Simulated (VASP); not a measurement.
# ZnGaNO in VASP: a series of runs

Runs on ZnGaNO. Level: PBEsol. Tasks: single point.

Program: VASP 6.6.1. These are calculated values, not measurements. Logs are shortened: lines on timing, memory, paths and dates and some standing lists are left out, and cuts for length are marked.

## Step 1: The cell of the first run

Symmetry: Pmn2_1, No. 31, orthorhombic system. The conventional cell has a = 3.230 Å, b = 5.508 Å, c = 5.262 Å, α = 90.00°, β = 90.00°, γ = 90.00°. Within 2.6 Å of Ga (site symmetry m) lie 1 O at 1.93 Å and 3 N at 1.93 Å. Within 2.6 Å of Zn (site symmetry m) lie 1 N at 1.97 Å and 3 O at 2.00 to 2.04 Å. N (site symmetry m) has 3 Ga at 1.93 Å and 1 Zn at 1.97 Å within 2.6 Å. O (site symmetry m) has 1 Ga at 1.93 Å and 3 Zn at 2.00 to 2.04 Å within 2.6 Å.

## Step 2: Single point, PBEsol

File INCAR:

```
  PREC = Accurate
  ENCUT = 520
  EDIFF = 1E-6
  ISMEAR = -1
  SIGMA = 0.05
  LREAL = F
  LASPH = T
  NELM = 120
  ALGO = Normal
  ISIF = 2
  LWAVE = F
  LCHARG = F
  GGA = PS
  NBANDS = 46
  GGA_COMPAT = F
```

File KPOINTS:

```
regular mesh
0
Gamma
  4 6 4
```

File POSCAR:

```
ZnGaNO
1.0
    0.0000000000      0.0000000000      5.2624850000
    3.2299240000      0.0000000000      0.0000000000
    0.0000000000      5.5083316406      0.0000000000
Ga Zn N O
2 2 2 2
Direct
    0.4998610000      0.5000000000      0.1706740000
    0.9998600000      0.0000000000      0.3185370000
    0.4987920000      0.0000000000      0.6514450000
    0.9987890000      0.5000000000      0.8377660000
    0.3670400000      0.0000000000      0.3163100000
    0.8670390000      0.5000000000      0.1729020000
    0.3863120000      0.5000000000      0.8374070000
    0.8863080000      0.0000000000      0.6518040000
```

Potentials or basis: VASP PAW PBE potentials, release 64 (Ga_d, Zn, N, O).

On the command line:

```bash
$ cat potpaw_PBE.64/Ga_d/POTCAR potpaw_PBE.64/Zn/POTCAR potpaw_PBE.64/N/POTCAR potpaw_PBE.64/O/POTCAR > POTCAR
$ mpirun -np 1 vasp_std > vasp.out
```

OUTCAR:

```text
PREC = Accurate
   ENCUT = 520
   EDIFF = 1E-6
   ISMEAR = -1
   LREAL = F
   LASPH = T
   NELM = 120
   ISIF = 2
   GGA = PS

 ion  position               nearest neighbor table
   1  0.500  0.500  0.171-   7 1.93   6 1.93   5 1.93   5 1.93
   2  1.000  0.000  0.319-   8 1.93   5 1.93   6 1.93   6 1.93
   3  0.499  0.000  0.651-   5 1.97   7 2.00   7 2.00   8 2.04
   4  0.999  0.500  0.838-   6 1.97   8 2.00   8 2.00   7 2.04
   5  0.367  0.000  0.316-   2 1.93   1 1.93   1 1.93   3 1.97
   6  0.867  0.500  0.173-   1 1.93   2 1.93   2 1.93   4 1.97
   7  0.386  0.500  0.837-   1 1.93   3 2.00   3 2.00   4 2.04
   8  0.886  0.000  0.652-   2 1.93   4 2.00   4 2.00   3 2.04

  LATTYP: Found a simple orthorhombic cell.
 ALAT       =     3.2299240000
 B/A-ratio  =     1.6292906582
 C/A-ratio  =     1.7054059602

  Lattice vectors:

 A1 = (  -3.2299240000,   0.0000000000,   0.0000000000)
 A2 = (   0.0000000000,   0.0000000000,   5.2624850000)
 A3 = (   0.0000000000,   5.5083316406,   0.0000000000)

Analysis of symmetry for initial positions (statically):
=====================================================================
 Subroutine PRICEL returns:
 Original cell was already a primitive cell.

 Routine SETGRP: Setting up the symmetry group for a
 simple orthorhombic supercell.

 Subroutine GETGRP returns: Found  4 space group operations
 (whereof  2 operations were pure point group operations)
 out of a pool of  8 trial point group operations.

The static configuration has the point symmetry C_1h.
 The point group associated with its full space group is C_2v.

Analysis of symmetry for dynamics (positions and initial velocities):
=====================================================================
 Subroutine PRICEL returns:
 Original cell was already a primitive cell.

 Routine SETGRP: Setting up the symmetry group for a
 simple orthorhombic supercell.

 Subroutine GETGRP returns: Found  4 space group operations
 (whereof  2 operations were pure point group operations)
 out of a pool of  8 trial point group operations.

The dynamic configuration has the point symmetry C_1h.
 The point group associated with its full space group is C_2v.

 Subroutine INISYM returns: Found  4 space group operations
 (whereof  2 operations are pure point group operations),
 and found     1 'primitive' translations

----------------------------------------------------------------------------------------

                                     Primitive cell

  volume of cell :      93.6275

  direct lattice vectors                    reciprocal lattice vectors
     0.000000000  0.000000000  5.262485000     0.000000000  0.000000000  0.190024295
     3.229924000  0.000000000  0.000000000     0.309604808  0.000000000  0.000000000
     0.000000000  5.508331641  0.000000000     0.000000000  0.181543172  0.000000000

  length of vectors
     5.262485000  3.229924000  5.508331641     0.190024295  0.309604808  0.181543172

  position of ions in fractional coordinates (direct lattice)
     0.499861000  0.500000000  0.170674000
     0.999860000  0.000000000  0.318537000
     0.498792000  0.000000000  0.651445000
     0.998789000  0.500000000  0.837766000
     0.367040000  0.000000000  0.316310000
     0.867039000  0.500000000  0.172902000
     0.386312000  0.500000000  0.837407000
     0.886308000  0.000000000  0.651804000

  ion indices of the primitive-cell ions
   primitive index   ion index
                 1           1
                 2           2
                 3           3
                 4           4
                 5           5
                 6           6
                 7           7
                 8           8

----------------------------------------------------------------------------------------

 KPOINTS: regular mesh

Automatic generation of k-mesh.
 Grid dimensions read from file:
 generate k-points for:    4    6    4

 Generating k-lattice:

  Cartesian coordinates                     Fractional coordinates (reciprocal lattice)
     0.000000000  0.000000000  0.047506074     0.250000000  0.000000000  0.000000000
     0.051600801  0.000000000  0.000000000     0.000000000  0.166666667  0.000000000
     0.000000000  0.045385793  0.000000000     0.000000000  0.000000000  0.250000000

  Length of vectors
     0.047506074  0.051600801  0.045385793

  Shift w.r.t. Gamma in fractional coordinates (k-lattice)
     0.000000000  0.000000000  0.000000000

 Subroutine IBZKPT returns following result:
 ===========================================

 Found     36 irreducible k-points:

 Following reciprocal coordinates:
            Coordinates               Weight
  0.000000  0.000000  0.000000      1.000000
  0.250000  0.000000  0.000000      2.000000
  0.500000  0.000000  0.000000      1.000000
  0.000000  0.166667  0.000000      2.000000
  0.250000  0.166667  0.000000      4.000000
  0.500000  0.166667  0.000000      2.000000
[... 16 lines left out ...]
  0.250000  0.500000  0.250000      4.000000
  0.500000  0.500000  0.250000      2.000000
 [... further k-points ...]
   k-points           NKPTS =     36   k-points in BZ     NKDIM =     36   number of bands    NBANDS=     46
   number of dos      NEDOS =    301   number of ions     NIONS =      8
   total plane-waves  NPLWV =  40320
   dimension x,y,z NGX =    40 NGY =   24 NGZ =   42
   dimension x,y,z NGXF=    80 NGYF=   48 NGZF=   84
   ions per type =               2   2   2   2
   NGX,Y,Z   is equivalent  to a cutoff of  12.64, 12.35, 12.68 a.u.
   NGXF,Y,Z  is equivalent  to a cutoff of  25.27, 24.71, 25.35 a.u.
 SYSTEM =  unknown system
   PREC   = accura    normal or accurate (medium, high low for compatibility)
   ISTART =      0    job   : 0-new  1-cont  2-samecut
   ICHARG =      2    charge: 1-file 2-atom 10-const
   ISPIN  =      1    spin polarized calculation?
   LNONCOLLINEAR =      F non collinear calculations
   LSORBIT =      F    spin-orbit coupling
   LASPH  =      T    aspherical Exc in radial PAW
   ENCUT  =  520.0 eV  38.22 Ry    6.18 a.u.   9.78  6.01 10.24*2*pi/ulx,y,z
   NELM   =    120;   NELMIN=  2; NELMDL= -5     # of ELM steps
   EDIFF  = 0.1E-05   stopping-criterion for ELM
   LREAL  =      F    real-space projection
   EDIFFG = 0.1E-04   stopping-criterion for IOM
   NSW    =      0    number of steps for IOM
   IBRION =     -1    ionic relax: 0-MD 1-quasi-New 2-CG
   NFREE  =      0    steps in history (QN), initial steepest desc. (CG)
   ISIF   =      2    stress and relaxation
   ISYM   =      2    0-nonsym 1-usesym 2-fastsym
   POTIM  = 0.5000    time-step for ionic-motion
   TEBEG  =    0.0;   TEEND  =   0.0 temperature during run
   PSTRESS=    0.0 pullay stress
   NELECT =      72.0000    total number of electrons
   NUPDOWN=      -1.0000    fix difference up-down
   EMIN   =  10.00;   EMAX   =-10.00  energy-range for DOS
   EFERMI =   0.00;   METHOD = LEGACY
   ISMEAR =    -1;   SIGMA  =   0.05  broadening in eV -4-tet -1-fermi 0-gaus
   EFERMI_NEDOS =   21; number of points for ismear=-14 and -15
   IALGO  =     38    algorithm
   IMIX   =      4    mixing-type and parameters
     AMIX     =   0.40;   BMIX     =  1.00
     AMIX_MAG =   1.60;   BMIX_MAG =  1.00
  volume/ion in A,a.u.               =      11.70        78.98
  Fermi-wavevector in a.u.,A,eV,Ry     =   1.499862  2.834328 30.607468  2.249585
  Thomas-Fermi vector in A             =   2.611437
   LORBIT       =      0    0 simple, 1 ext, 2 COOP (PROOUT), +10 PAW based schemes
   GGA     = PS    functional components
   LHFCALC =     F    Hartree Fock is set to
   AEXX    =    0.0000 exact exchange contribution
   IVDW    =     0    specifies the selected vdW correction
   LEPSILON=     F    determine dielectric tensor
   LRPA    =     F    only Hartree local field effects (RPA)
 non-spin polarized calculation
  energy-cutoff  :      520.00
  volume of cell :       93.63
 maximum number of plane-waves:      2550
 NGX is ok and might be reduce to    40
   NGX = 19   NGY = 13   NGZ = 21

 number of electron      72.0000025 magnetization

 Free energy of the ion-electron system (eV)
  ---------------------------------------------------
  ext. energy  EPLUGINS =         0.00000000
  ---------------------------------------------------
  free energy    TOTEN  =       -45.70964743 eV

  energy without entropy =      -45.70964717  energy(sigma->0) =      -45.70964730

 E-fermi :   3.6702     XC(G=0): -11.5301

 val. band max:        3.0664000879   @ k =   0.0000   0.0000   0.0000
 cond. band min:       4.2486701049   @ k =   0.0000   0.0000   0.0000
 fundamental gap:      1.1822700170
 Fermi energy:         3.6702053378

 k-point     1 :       0.0000    0.0000    0.0000
  band No.  band energies     occupation
      1     -15.1471      2.00000
      2     -14.6614      2.00000
      3     -11.8869      2.00000
      4     -11.4389      2.00000
      5     -10.0490      2.00000
      6     -10.0453      2.00000
[... 38 lines left out ...]
     45      13.5846      0.00000
     46      14.3909      0.00000

 k-point     2 :       0.2500    0.0000    0.0000
  band No.  band energies     occupation
      1     -15.0730      2.00000
      2     -14.7287      2.00000
      3     -11.7860      2.00000
      4     -11.4652      2.00000
      5     -10.0380      2.00000
      6     -10.0274      2.00000
[... 38 lines left out ...]
     45      13.2206      0.00000
     46      13.8297      0.00000

 k-point     3 :       0.5000    0.0000    0.0000
  band No.  band energies     occupation
      1     -14.8976      2.00000
      2     -14.8973      2.00000
      3     -11.5857      2.00000
      4     -11.5855      2.00000
      5      -9.9913      2.00000
      6      -9.9913      2.00000
[... 38 lines left out ...]
     45      13.3134      0.00000
     46      13.3135      0.00000

 k-point     4 :       0.0000    0.1667    0.0000
  band No.  band energies     occupation
      1     -15.0550      2.00000
      2     -14.6331      2.00000
      3     -11.7743      2.00000
      4     -11.4195      2.00000
      5     -10.0284      2.00000
      6     -10.0094      2.00000
[... 920 lines left out ...]
     45      13.1413      0.00000
     46      13.1414      0.00000

 k-point    23 :       0.2500    0.5000    0.2500
  band No.  band energies     occupation
      1     -14.6475      2.00000
      2     -14.6472      2.00000
      3     -11.4158      2.00000
      4     -11.4155      2.00000
      5      -9.9623      2.00000
      6      -9.9611      2.00000
[... 38 lines left out ...]
     45      12.5298      0.00000
     46      12.9825      0.00000

 k-point    24 :       0.5000    0.5000    0.2500
  band No.  band energies     occupation
      1     -14.6408      2.00000
      2     -14.6406      2.00000
      3     -11.3963      2.00000
      4     -11.3962      2.00000
      5      -9.9819      2.00000
      6      -9.9818      2.00000
[... 38 lines left out ...]
     45      12.4087      0.00000
     46      12.4087      0.00000

 [... further k-points ...]

------------------------ aborting loop because EDIFF is reached ----------------------------------------

  FORCE on cell =-STRESS in cart. coord.  units (eV):
  Direction    XX          YY          ZZ          XY          YZ          ZX
  --------------------------------------------------------------------------------------
  -------------------------------------------------------------------------------------
  Total       -1.4706995      0.2944468     -1.7611241      0.0000000      0.0000000      0.0000000
  in kB      -25.1669892      5.0386495    -30.1368098      0.0000000      0.0000000      0.0000000
  external PRESSURE =     -16.7550498 kB  Pullay stress =       0.0000000 kB

 VOLUME and BASIS-vectors are now :
 -----------------------------------------------------------------------------
  energy-cutoff  :      520.00
  volume of cell :       93.63
      direct lattice vectors                 reciprocal lattice vectors
     0.000000000  0.000000000  5.262485000     0.000000000  0.000000000  0.190024295
     3.229924000  0.000000000  0.000000000     0.309604808  0.000000000  0.000000000
     0.000000000  5.508331641  0.000000000     0.000000000  0.181543172  0.000000000

 POSITION                                       TOTAL-FORCE (eV/Angst)
 -----------------------------------------------------------------------------------
      1.61496      0.94013      2.63051         0.000000      0.042594      0.012532
      0.00000      1.75461      5.26175         0.000000     -0.042594      0.012532
      0.00000      3.58838      2.62489         0.000000     -0.018395      0.002725
      1.61496      4.61469      5.25611         0.000000      0.018395      0.002725
      0.00000      1.74234      1.93154         0.000000     -0.050305     -0.019675
      1.61496      0.95240      4.56278         0.000000      0.050305     -0.019675
      1.61496      4.61272      2.03296         0.000000      0.028148      0.004419
      0.00000      3.59035      4.66418         0.000000     -0.028148      0.004419
 -----------------------------------------------------------------------------------
    total drift:                               -0.000000     -0.003284      0.004615

  FREE ENERGIE OF THE ION-ELECTRON SYSTEM (eV)
  ---------------------------------------------------
  free  energy   TOTEN  =       -45.7096474338 eV

  energy  without entropy=      -45.7096471717  energy(sigma->0) =      -45.70964730
```

Run time: 2.7 min. Hardware: 1 thread of Intel Xeon 8481C, shared host; peak memory 0.28 GiB.

Results:

| Property | Result |
| --- | --- |
| Free energy | -45.7096 eV |
| Pressure | -1.7 GPa |
| Largest force | 0.054 eV/Å |
| Band gap on the k mesh | 1.18 eV |

Forces in eV/Å, atoms in the order of the input:
```
Ga   0.000  0.043  0.013
Ga   0.000 -0.043  0.013
Zn   0.000 -0.018  0.003
Zn   0.000  0.018  0.003
N    0.000 -0.050 -0.020
N    0.000  0.050 -0.020
O    0.000  0.028  0.004
O    0.000 -0.028  0.004
```

Levels at points of the mesh, in eV from the valence-band top:
```tsv
k point	band 32	band 33	band 34	band 35	band 36	band 37	band 38	band 39	band 40	band 41
(0.00, 0.00, 0.00)	-0.98	-0.72	-0.20	-0.07	0.00	1.18	4.60	5.46	5.98	6.36
(0.50, 0.00, 0.00)	-1.87	-0.54	-0.54	-0.44	-0.44	3.56	3.56	5.01	5.01	7.92
(0.00, 0.50, 0.00)	-3.28	-1.80	-1.80	-1.43	-1.43	6.06	6.06	6.53	6.53	7.44
(0.50, 0.50, 0.00)	-2.39	-1.71	-1.71	-1.23	-1.23	5.74	5.74	6.22	6.22	7.34
(0.00, 0.00, 0.50)	-1.77	-1.13	-0.95	-0.29	-0.26	3.68	3.76	5.70	6.44	7.63
(0.50, 0.00, 0.50)	-1.43	-1.35	-1.35	-1.08	-1.08	4.55	4.55	5.37	5.37	7.87
(0.00, 0.50, 0.50)	-2.53	-1.84	-1.84	-0.73	-0.73	5.12	5.12	6.41	6.41	6.74
(0.50, 0.50, 0.50)	-1.89	-1.55	-1.55	-0.93	-0.93	4.36	4.36	5.22	5.22	8.04
```

Caveat: the PAW data sets were made with another functional, which shifts forces and pressure a little.

## Step 3: Single point, PBEsol

This run uses another cell than the first one, of 11.73 Å³/atom.

File INCAR:

```
SYSTEM = ZnGaNO
PREC = Accurate ; ENCUT = 520
EDIFF = 1E-6 ; ISMEAR = -1
SIGMA = 0.05 ; LREAL = .FALSE.
LASPH = .TRUE. ; NELM = 120
ALGO = Normal ; ISIF = 2
LWAVE = .FALSE. ; LCHARG = .FALSE.
GGA = PS ; NBANDS = 46
GGA_COMPAT = .FALSE.
```

File KPOINTS:

```
regular mesh
0
G
  4 6 4
  0 0 0
```

File POSCAR:

```
ZnGaNO
1.0
    0.0000000000      0.0000000000      5.2624850000
    3.2299240000      0.0000000000      0.0000000000
    0.0000000000      5.5228920000      0.0000000000
Ga Zn N O
2 2 2 2
Direct
    0.4996900000      0.5000000000      0.1645090000
    0.9996910000      0.0000000000      0.3290180000
    0.4996900000      0.0000000000      0.6580360000
    0.9996910000      0.5000000000      0.8268600000
    0.3763100000      0.0000000000      0.3290180000
    0.8763090000      0.5000000000      0.1645090000
    0.3763100000      0.5000000000      0.8268600000
    0.8763090000      0.0000000000      0.6580360000
```

Potentials or basis: VASP PAW PBE potentials, release 64 (Ga_d, Zn, N, O).

On the command line:

```bash
$ cat potpaw_PBE.64/Ga_d/POTCAR potpaw_PBE.64/Zn/POTCAR potpaw_PBE.64/N/POTCAR potpaw_PBE.64/O/POTCAR > POTCAR
$ mpirun -np 1 vasp_std > vasp.out
```

Run time: 2.6 min. Hardware: 1 thread of Intel Xeon 8481C, shared host; peak memory 0.29 GiB.

The run converged. Its results:

```
Free energy            : -45.5109 eV
Pressure               : -2.2 GPa
Largest force          : 1.251 eV/Å
Band gap on the k mesh : 0.94 eV
```

Forces in eV/Å, atoms in the order of the input:
```
Ga   0.000  0.467  0.182
Ga   0.000 -0.900  0.230
Zn   0.000 -0.141 -0.059
Zn   0.000  0.631 -0.124
N    0.000 -1.095 -0.604
N    0.000  0.598 -0.477
O    0.000  0.883  0.458
O    0.000 -0.443  0.394
```

Stress tensor (GPa, compression positive):
```
-2.56  0.00  0.00
 0.00 -0.44  0.09
 0.00  0.09 -3.63
```

Levels at points of the mesh, in eV from the valence-band top:
```tsv
k point	band 33	band 34	band 35	band 36	band 37	band 38	band 39	band 40
(0.00, 0.00, 0.00)	-0.91	-0.27	-0.12	0.00	0.94	4.31	5.38	5.73
(0.50, 0.00, 0.00)	-0.55	-0.54	-0.50	-0.47	3.32	3.36	4.87	4.89
(0.00, 0.50, 0.00)	-1.92	-1.91	-1.45	-1.44	5.66	5.76	6.42	6.47
(0.50, 0.50, 0.00)	-1.96	-1.91	-1.19	-1.15	5.46	5.48	6.17	6.17
(0.00, 0.00, 0.50)	-1.20	-1.08	-0.32	-0.20	3.50	3.56	5.53	6.52
(0.50, 0.00, 0.50)	-1.40	-1.37	-0.96	-0.92	4.35	4.37	5.16	5.19
(0.00, 0.50, 0.50)	-1.90	-1.88	-0.80	-0.79	4.72	4.86	6.19	6.21
(0.50, 0.50, 0.50)	-1.51	-1.49	-1.00	-0.98	4.13	4.23	5.03	5.07
```

Caveat: the PAW data sets were made with another functional, which shifts forces and pressure a little.
